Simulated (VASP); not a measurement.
Sb, 1 atom in the cell. The cell holds a single atom in a box, 1 atom: a = 14.000 Å, b = 14.400 Å, c = 14.800 Å, α = 90.00°, β = 90.00°, γ = 90.00°. 

| Quantity | Value |
| --- | --- |
| Program | VASP 6.6.1 |
| Task | single point |
| Functional | BLYP |
| Potentials or basis | VASP PAW PBE potentials, release 64 (Sb) |
| Cutoff | 400 eV |
| k mesh | 1 × 1 × 1 |
| Occupations | fermi-dirac, width 0.01 eV |
| Spin | collinear spin |
| Starting moments | [3.0] μB |
| Dipole correction | no |
| Further INCAR settings | ALGO = Normal; EDIFF = 1e-06; NBANDS = 12; ISYM = 0 |

Potentials or basis: VASP PAW PBE potentials, release 64 (Sb).

Launch:

```console
$ cat potpaw_PBE.64/Sb/POTCAR > POTCAR
$ mpirun -np 1 vasp_gam > vasp.out
```

Hardware: 1 thread of Intel Xeon 8481C, with other jobs on the host.

How long does it take, and how much memory?

Wall time 8.5 min on 1 thread of Intel Xeon 8481C (shared host), peak memory 2 GiB. Counts: scf iterations 34, k points 1.
